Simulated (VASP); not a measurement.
# NaW (P4/mmm) in VASP: further runs

Runs on NaW. Level: PBE. Tasks: single point, relaxation of cell and atoms.

All numbers are computed with VASP 6.6.1; they aren't measurements. Logs are shortened: lines on timing, memory, paths and dates and some standing lists are left out, and cuts for length are marked.

## Step 1: The cell of the first run

It takes space group P4/mmm (No. 123, tetragonal). The conventional cell has a = 2.672 Å, b = 2.672 Å, c = 5.986 Å, α = 90.00°, β = 90.00°, γ = 90.00°. Na (site symmetry 4/mmm) has 4 Na at 2.67 Å and 2 W at 2.99 Å within 3.5 Å. Within 3.5 Å of W (site symmetry 4/mmm) lie 4 W at 2.67 Å and 2 Na at 2.99 Å.

The cell was generated, and may not be a known phase.

## Step 2: Single point, PBE

INCAR

```
SYSTEM = NaW
PREC = Accurate
ENCUT = 520
EDIFF = 1E-6
ISMEAR = 0
SIGMA = 0.1
LREAL = .False.
LASPH = .True.
NELM = 80
ALGO = Fast
ISIF = 2
LWAVE = .False.
LCHARG = .False.
GGA = PE
NBANDS = 18
```

KPOINTS

```
regular mesh
0
Gamma
  4 4 4
  0 0 0
```

POSCAR

```
NaW
1.0
    2.6720850891      0.0000000000      0.0000000000
    0.0000000000      2.6720850891      0.0000000000
    0.0000000000      0.0000000000      5.9859326738
Na W
1 1
Direct
    0.5000000000      0.5000000000      0.0975845011
    0.5000000000      0.5000000000      0.5975757189
```

Potentials or basis: VASP PAW PBE potentials, release 64 (Na_pv, W_sv).

On the command line:

```sh
cat potpaw_PBE.64/Na_pv/POTCAR potpaw_PBE.64/W_sv/POTCAR > POTCAR
mpirun -np 1 vasp_std > vasp.out
```

OUTCAR:

```text
SYSTEM = NaW
   PREC = Accurate
   ENCUT = 520
   EDIFF = 1E-6
   ISMEAR = 0
   LREAL = .False.
   LASPH = .True.
   NELM = 80
   ISIF = 2
   GGA = PE

 ion  position               nearest neighbor table
   1  0.500  0.500  0.098-   2 2.99   2 2.99
   2  0.500  0.500  0.598-   1 2.99   1 2.99

  LATTYP: Found a simple tetragonal cell.
 ALAT       =     2.6720850891
 C/A-ratio  =     2.2401729265

  Lattice vectors:

 A1 = (   2.6720850891,   0.0000000000,   0.0000000000)
 A2 = (   0.0000000000,   2.6720850891,   0.0000000000)
 A3 = (   0.0000000000,   0.0000000000,   5.9859326738)

Analysis of symmetry for initial positions (statically):
=====================================================================
 Subroutine PRICEL returns:
 Original cell was already a primitive cell.

 Routine SETGRP: Setting up the symmetry group for a
 simple tetragonal supercell.

 Subroutine GETGRP returns: Found  8 space group operations
 (whereof  8 operations were pure point group operations)
 out of a pool of 16 trial point group operations.

The static configuration has the point symmetry C_4v.

Analysis of symmetry for dynamics (positions and initial velocities):
=====================================================================
 Subroutine PRICEL returns:
 Original cell was already a primitive cell.

 Routine SETGRP: Setting up the symmetry group for a
 simple tetragonal supercell.

 Subroutine GETGRP returns: Found  8 space group operations
 (whereof  8 operations were pure point group operations)
 out of a pool of 16 trial point group operations.

The dynamic configuration has the point symmetry C_4v.

 Subroutine INISYM returns: Found  8 space group operations
 (whereof  8 operations are pure point group operations),
 and found     1 'primitive' translations

----------------------------------------------------------------------------------------

                                     Primitive cell

  volume of cell :      42.7398

  direct lattice vectors                    reciprocal lattice vectors
     2.672085089  0.000000000  0.000000000     0.374239579  0.000000000  0.000000000
     0.000000000  2.672085089  0.000000000     0.000000000  0.374239579  0.000000000
     0.000000000  0.000000000  5.985932674     0.000000000  0.000000000  0.167058344

  length of vectors
     2.672085089  2.672085089  5.985932674     0.374239579  0.374239579  0.167058344

  position of ions in fractional coordinates (direct lattice)
     0.500000000  0.500000000  0.097584501
     0.500000000  0.500000000  0.597575719

  ion indices of the primitive-cell ions
   primitive index   ion index
                 1           1
                 2           2

----------------------------------------------------------------------------------------

 KPOINTS: regular mesh

Automatic generation of k-mesh.
 Grid dimensions read from file:
 generate k-points for:    4    4    4

 Generating k-lattice:

  Cartesian coordinates                     Fractional coordinates (reciprocal lattice)
     0.093559895  0.000000000  0.000000000     0.250000000  0.000000000  0.000000000
     0.000000000  0.093559895  0.000000000     0.000000000  0.250000000  0.000000000
     0.000000000  0.000000000  0.041764586     0.000000000  0.000000000  0.250000000

  Length of vectors
     0.093559895  0.093559895  0.041764586

  Shift w.r.t. Gamma in fractional coordinates (k-lattice)
     0.000000000  0.000000000  0.000000000

 Subroutine IBZKPT returns following result:
 ===========================================

 Found     18 irreducible k-points:

 Following reciprocal coordinates:
            Coordinates               Weight
  0.000000  0.000000  0.000000      1.000000
  0.250000  0.000000  0.000000      4.000000
  0.500000  0.000000  0.000000      2.000000
  0.250000  0.250000  0.000000      4.000000
  0.500000  0.250000  0.000000      4.000000
  0.500000  0.500000  0.000000      1.000000
[... 10 lines left out ...]
  0.500000  0.250000  0.500000      4.000000
  0.500000  0.500000  0.500000      1.000000
   k-points           NKPTS =     18   k-points in BZ     NKDIM =     18   number of bands    NBANDS=     18
   number of dos      NEDOS =    301   number of ions     NIONS =      2
   total plane-waves  NPLWV =  19200
   dimension x,y,z NGX =    20 NGY =   20 NGZ =   48
   dimension x,y,z NGXF=    40 NGYF=   40 NGZF=   96
   ions per type =               1   1
   NGX,Y,Z   is equivalent  to a cutoff of  12.44, 12.44, 13.33 a.u.
   NGXF,Y,Z  is equivalent  to a cutoff of  24.89, 24.89, 26.66 a.u.
 SYSTEM =  NaW
   PREC   = accura    normal or accurate (medium, high low for compatibility)
   ISTART =      0    job   : 0-new  1-cont  2-samecut
   ICHARG =      2    charge: 1-file 2-atom 10-const
   ISPIN  =      1    spin polarized calculation?
   LNONCOLLINEAR =      F non collinear calculations
   LSORBIT =      F    spin-orbit coupling
   LASPH  =      T    aspherical Exc in radial PAW
   ENCUT  =  520.0 eV  38.22 Ry    6.18 a.u.   4.97  4.97 11.13*2*pi/ulx,y,z
   NELM   =     80;   NELMIN=  2; NELMDL= -5     # of ELM steps
   EDIFF  = 0.1E-05   stopping-criterion for ELM
   LREAL  =      F    real-space projection
   EDIFFG = 0.1E-04   stopping-criterion for IOM
   NSW    =      0    number of steps for IOM
   IBRION =     -1    ionic relax: 0-MD 1-quasi-New 2-CG
   NFREE  =      0    steps in history (QN), initial steepest desc. (CG)
   ISIF   =      2    stress and relaxation
   ISYM   =      2    0-nonsym 1-usesym 2-fastsym
   POTIM  = 0.5000    time-step for ionic-motion
   TEBEG  =    0.0;   TEEND  =   0.0 temperature during run
   PSTRESS=    0.0 pullay stress
   NELECT =      21.0000    total number of electrons
   NUPDOWN=      -1.0000    fix difference up-down
   EMIN   =  10.00;   EMAX   =-10.00  energy-range for DOS
   EFERMI =   0.00;   METHOD = LEGACY
   ISMEAR =     0;   SIGMA  =   0.10  broadening in eV -4-tet -1-fermi 0-gaus
   EFERMI_NEDOS =   21; number of points for ismear=-14 and -15
   IALGO  =     68    algorithm
   IMIX   =      4    mixing-type and parameters
     AMIX     =   0.40;   BMIX     =  1.00
     AMIX_MAG =   1.60;   BMIX_MAG =  1.00
  volume/ion in A,a.u.               =      21.37       144.21
  Fermi-wavevector in a.u.,A,eV,Ry     =   1.291825  2.441196 22.705575  1.668813
  Thomas-Fermi vector in A             =   2.423571
   LORBIT       =      0    0 simple, 1 ext, 2 COOP (PROOUT), +10 PAW based schemes
   GGA     = PE    functional components
   LHFCALC =     F    Hartree Fock is set to
   AEXX    =    0.0000 exact exchange contribution
   IVDW    =     0    specifies the selected vdW correction
   LEPSILON=     F    determine dielectric tensor
   LRPA    =     F    only Hartree local field effects (RPA)
 non-spin polarized calculation
 RMM-DIIS sequential band-by-band and
 Gauss-broadening in eV      SIGMA  =   0.10
  energy-cutoff  :      520.00
  volume of cell :       42.74
 maximum number of plane-waves:      1184
 NGX is ok and might be reduce to    20

 number of electron      20.9999983 magnetization

 Free energy of the ion-electron system (eV)
  ---------------------------------------------------
  ext. energy  EPLUGINS =         0.00000000
  ---------------------------------------------------
  free energy    TOTEN  =       -11.12714220 eV

  energy without entropy =      -11.11747308  energy(sigma->0) =      -11.12230764

 E-fermi :   4.6731     XC(G=0):  -9.9843

 val. band max:        4.5714968164   @ k =   0.2500   0.2500   0.5000
 cond. band min:       4.6974630561   @ k =   0.5000   0.2500   0.5000
 fundamental gap:      0.1259662398
 Fermi energy:         4.6730762354

 k-point     1 :       0.0000    0.0000    0.0000
  band No.  band energies     occupation
      1     -69.1810      2.00000
      2     -33.4967      2.00000
      3     -32.7612      2.00000
      4     -32.7612      2.00000
      5     -20.1978      2.00000
      6     -20.1754      2.00000
[... 10 lines left out ...]
     17      18.4915      0.00000
     18      20.3754      0.00000

 k-point     2 :       0.2500    0.0000    0.0000
  band No.  band energies     occupation
      1     -69.1416      2.00000
      2     -33.4363      2.00000
      3     -33.3224      2.00000
      4     -32.7129      2.00000
      5     -20.3737      2.00000
      6     -20.1708      2.00000
[... 10 lines left out ...]
     17      16.2695      0.00000
     18      17.6196      0.00000

 k-point     3 :       0.5000    0.0000    0.0000
  band No.  band energies     occupation
      1     -69.1019      2.00000
      2     -33.8471      2.00000
      3     -33.3752      2.00000
      4     -32.6641      2.00000
      5     -20.5667      2.00000
      6     -20.1436      2.00000
[... 10 lines left out ...]
     17      12.5992      0.00000
     18      14.6293      0.00000

 k-point     4 :       0.2500    0.2500    0.0000
  band No.  band energies     occupation
      1     -69.1025      2.00000
      2     -33.3779      2.00000
      3     -33.2755      2.00000
      4     -33.2493      2.00000
      5     -20.3581      2.00000
      6     -20.3378      2.00000
[... 10 lines left out ...]
     17      16.2378      0.00000
     18      17.2960      0.00000

 k-point     5 :       0.5000    0.2500    0.0000
  band No.  band energies     occupation
      1     -69.0632      2.00000
      2     -33.7773      2.00000
      3     -33.3187      2.00000
      4     -33.2018      2.00000
      5     -20.5331      2.00000
      6     -20.3221      2.00000
[... 10 lines left out ...]
     17      13.1604      0.00000
     18      14.9173      0.00000

 k-point     6 :       0.5000    0.5000    0.0000
  band No.  band energies     occupation
      1     -69.0243      2.00000
      2     -33.7065      2.00000
      3     -33.7065      2.00000
      4     -33.2615      2.00000
      5     -20.4994      2.00000
      6     -20.4994      2.00000
[... 10 lines left out ...]
     17      14.5954      0.00000
     18      14.9418      0.00000

 k-point     7 :       0.0000    0.0000    0.2500
  band No.  band energies     occupation
      1     -69.1811      2.00000
      2     -33.4964      2.00000
      3     -32.7612      2.00000
      4     -32.7612      2.00000
      5     -20.1999      2.00000
      6     -20.1754      2.00000
[... 10 lines left out ...]
     17      18.1569      0.00000
     18      20.3707      0.00000

 k-point     8 :       0.2500    0.0000    0.2500
  band No.  band energies     occupation
      1     -69.1416      2.00000
      2     -33.4361      2.00000
      3     -33.3224      2.00000
      4     -32.7129      2.00000
      5     -20.3738      2.00000
      6     -20.1726      2.00000
[... 10 lines left out ...]
     17      14.5591      0.00000
     18      16.9152      0.00000
[... 103 lines left out ...]
     17      17.9210      0.00000
     18      19.8821      0.00000

 k-point    14 :       0.2500    0.0000    0.5000
  band No.  band energies     occupation
      1     -69.1416      2.00000
      2     -33.4359      2.00000
      3     -33.3224      2.00000
      4     -32.7129      2.00000
      5     -20.3738      2.00000
      6     -20.1745      2.00000
[... 10 lines left out ...]
     17      14.8536      0.00000
     18      15.4006      0.00000

 k-point    15 :       0.5000    0.0000    0.5000
  band No.  band energies     occupation
      1     -69.1019      2.00000
      2     -33.8471      2.00000
      3     -33.3748      2.00000
      4     -32.6641      2.00000
      5     -20.5669      2.00000
      6     -20.1469      2.00000
[... 10 lines left out ...]
     17      13.3075      0.00000
     18      15.4086      0.00000

 k-point    16 :       0.2500    0.2500    0.5000
  band No.  band energies     occupation
      1     -69.1025      2.00000
      2     -33.3774      2.00000
      3     -33.2755      2.00000
      4     -33.2493      2.00000
      5     -20.3581      2.00000
      6     -20.3379      2.00000
[... 10 lines left out ...]
     17      14.5557      0.00000
     18      15.8368      0.00000

 k-point    17 :       0.5000    0.2500    0.5000
  band No.  band energies     occupation
      1     -69.0632      2.00000
      2     -33.7773      2.00000
      3     -33.3183      2.00000
      4     -33.2017      2.00000
      5     -20.5332      2.00000
      6     -20.3221      2.00000
[... 10 lines left out ...]
     17      15.2366      0.00000
     18      16.5002      0.00000

 k-point    18 :       0.5000    0.5000    0.5000
  band No.  band energies     occupation
      1     -69.0244      2.00000
      2     -33.7064      2.00000
      3     -33.7064      2.00000
      4     -33.2611      2.00000
      5     -20.4995      2.00000
      6     -20.4995      2.00000
[... 10 lines left out ...]
     17      12.9380      0.00000
     18      13.4068      0.00000

------------------------ aborting loop because EDIFF is reached ----------------------------------------

  FORCE on cell =-STRESS in cart. coord.  units (eV):
  Direction    XX          YY          ZZ          XY          YZ          ZX
  --------------------------------------------------------------------------------------
  -------------------------------------------------------------------------------------
  Total        0.0491339      0.0491339     -0.0026927      0.0000000      0.0000000     -0.0000000
  in kB        1.8418730      1.8418730     -0.1009407      0.0000000      0.0000000     -0.0000000
  external PRESSURE =       1.1942685 kB  Pullay stress =       0.0000000 kB

 VOLUME and BASIS-vectors are now :
 -----------------------------------------------------------------------------
  energy-cutoff  :      520.00
  volume of cell :       42.74
      direct lattice vectors                 reciprocal lattice vectors
     2.672085089  0.000000000  0.000000000     0.374239579  0.000000000  0.000000000
     0.000000000  2.672085089  0.000000000     0.000000000  0.374239579  0.000000000
     0.000000000  0.000000000  5.985932674     0.000000000  0.000000000  0.167058344

 POSITION                                       TOTAL-FORCE (eV/Angst)
 -----------------------------------------------------------------------------------
      1.33604      1.33604      0.58413         0.000000     -0.000000     -0.000308
      1.33604      1.33604      3.57705        -0.000000      0.000000      0.000308
 -----------------------------------------------------------------------------------
    total drift:                               -0.000000      0.000000     -0.000093

  FREE ENERGIE OF THE ION-ELECTRON SYSTEM (eV)
  ---------------------------------------------------
  free  energy   TOTEN  =       -11.1271421959 eV

  energy  without entropy=      -11.1174730789  energy(sigma->0) =      -11.12230764
```

It took 5.6 s on 1 thread of Intel Xeon 6975P-C (Granite Rapids), shared host; peak memory 0.15 GiB.

Results:

| Property | Result |
| --- | --- |
| Free energy | -11.1271 eV |
| Pressure | 0.1 GPa |
| Band gap on the k mesh | zero (an odd number of electrons rules out a gap without spin polarisation) |

Caveat: the k points lie up to 0.59 Å⁻¹ apart, too coarse for converged energies and pressures of a metal; spin-orbit coupling is left out, which moves the levels of the heavy elements.

## Step 3: Single point, PBE

This run uses another cell than the first one, of 20.15 Å³/atom.

INCAR

```
  ALGO = Fast
  EDIFF = 1E-6
  ENCUT = 520
  GGA = PE
  ISIF = 2
  ISMEAR = 0
  LASPH = T
  LCHARG = F
  LREAL = F
  LWAVE = F
  NBANDS = 18
  NELM = 60
  PREC = Accurate
  SIGMA = 0.1
```

KPOINTS

```
k-points
0
Gamma
  6 6 4
```

POSCAR

```
NaW
1.0
    2.5977136386      0.0000000000      0.0000000000
    0.0000000000      2.5977136386      0.0000000000
    0.0000000000      0.0000000000      5.9713697179
Na W
1 1
Direct
    0.5000000000      0.5000000000      0.0000000000
    0.5000000000      0.5000000000      0.5000000000
```

Potentials or basis: VASP PAW PBE potentials, release 64 (Na_pv, W_sv).

On the command line:

```sh
cat potpaw_PBE.64/Na_pv/POTCAR potpaw_PBE.64/W_sv/POTCAR > POTCAR
mpirun -np 1 vasp_std > vasp.out
```

OUTCAR:

```text
EDIFF = 1E-6
   ENCUT = 520
   GGA = PE
   ISIF = 2
   ISMEAR = 0
   LASPH = T
   LREAL = F
   NELM = 60
   PREC = Accurate

 ion  position               nearest neighbor table
   1  0.500  0.500  0.000-   2 2.99   2 2.99
   2  0.500  0.500  0.500-   1 2.99   1 2.99

  LATTYP: Found a simple tetragonal cell.
 ALAT       =     2.5977136386
 C/A-ratio  =     2.2987020698

  Lattice vectors:

 A1 = (   2.5977136386,   0.0000000000,   0.0000000000)
[... 691 lines left out ...]

------------------------ aborting loop because EDIFF is reached ----------------------------------------

  FORCE on cell =-STRESS in cart. coord.  units (eV):
  Direction    XX          YY          ZZ          XY          YZ          ZX
  --------------------------------------------------------------------------------------
  -------------------------------------------------------------------------------------
  Total        0.0697486      0.0697486     -0.0945875      0.0000000     -0.0000000     -0.0000000
  in kB        2.7732532      2.7732532     -3.7608668      0.0000000     -0.0000000     -0.0000000
  external PRESSURE =       0.5952132 kB  Pullay stress =       0.0000000 kB

 VOLUME and BASIS-vectors are now :
 -----------------------------------------------------------------------------
  energy-cutoff  :      520.00
  volume of cell :       40.30
      direct lattice vectors                 reciprocal lattice vectors
     2.597713639  0.000000000  0.000000000     0.384953901  0.000000000  0.000000000
     0.000000000  2.597713639  0.000000000     0.000000000  0.384953901  0.000000000
     0.000000000  0.000000000  5.971369718     0.000000000  0.000000000  0.167465765

 POSITION                                       TOTAL-FORCE (eV/Angst)
 -----------------------------------------------------------------------------------
      1.29886      1.29886      0.00000         0.000000      0.000000      0.000000
      1.29886      1.29886      2.98568         0.000000      0.000000      0.000000
 -----------------------------------------------------------------------------------
    total drift:                               -0.000000      0.000000      0.000000

  FREE ENERGIE OF THE ION-ELECTRON SYSTEM (eV)
  ---------------------------------------------------
  free  energy   TOTEN  =       -11.7178466916 eV

  energy  without entropy=      -11.7055589995  energy(sigma->0) =      -11.71170285
```

OSZICAR:

```text
N       E                     dE             d eps       ncg     rms          rms(c)
DAV:   1     0.189888426830E+03    0.18989E+03   -0.12668E+04  1112   0.134E+03
DAV:   2    -0.550170797588E+01   -0.19539E+03   -0.19112E+03  1208   0.380E+02
DAV:   3    -0.121291901483E+02   -0.66275E+01   -0.65389E+01  1212   0.744E+01
DAV:   4    -0.122184387090E+02   -0.89249E-01   -0.89183E-01  1244   0.897E+00
DAV:   5    -0.122198972281E+02   -0.14585E-02   -0.14585E-02  1192   0.121E+00    0.148E+01
RMM:   6    -0.118424082146E+02    0.37749E+00   -0.35207E-01  1202   0.417E+00    0.635E+00
RMM:   7    -0.117225713491E+02    0.11984E+00   -0.25553E-01  1217   0.356E+00    0.536E-01
RMM:   8    -0.117189731433E+02    0.35982E-02   -0.12123E-02  1343   0.109E+00    0.289E-01
RMM:   9    -0.117178640920E+02    0.11091E-02   -0.26962E-03  1405   0.518E-01    0.542E-02
RMM:  10    -0.117178839336E+02   -0.19842E-04   -0.82390E-04  1431   0.261E-01    0.964E-02
RMM:  11    -0.117178434301E+02    0.40504E-04   -0.14260E-04  1439   0.132E-01    0.143E-02
RMM:  12    -0.117178463366E+02   -0.29065E-05   -0.37217E-05  1524   0.638E-02    0.727E-03
RMM:  13    -0.117178466916E+02   -0.35498E-06   -0.63345E-06  1432   0.279E-02
   1 F= -.11717847E+02 E0= -.11711703E+02  d E =-.122877E-01
```

stdout:

```text
POSCAR found type information on POSCAR NaW
 POSCAR found :  2 types and       2 ions
 scaLAPACK will be used
 LDA part: xc-table for (Slater+PW92), standard interpolation
 POSCAR, INCAR and KPOINTS ok, starting setup
 FFT: planning ... GRIDC
 FFT: planning ... GRID_SOFT
 FFT: planning ... GRID
 WAVECAR not read
 entering main loop
```

It took 8.2 s on 1 thread of Intel Xeon 6975P-C (Granite Rapids), shared host; peak memory 0.15 GiB.

Results:

```yaml
Free_energy: -11.7178 eV
Pressure: 0.1 GPa
Band_gap_on_the_k_mesh: zero (an odd number of electrons rules out a gap without spin polarisation)
```

Caveat: the k points lie up to 0.40 Å⁻¹ apart, too coarse for converged energies and pressures of a metal; spin-orbit coupling is left out, which moves the levels of the heavy elements.

(Continued in part 2 of 2.)

The gap in the log of VASP goes by the Fermi energy; the results here count the filled bands.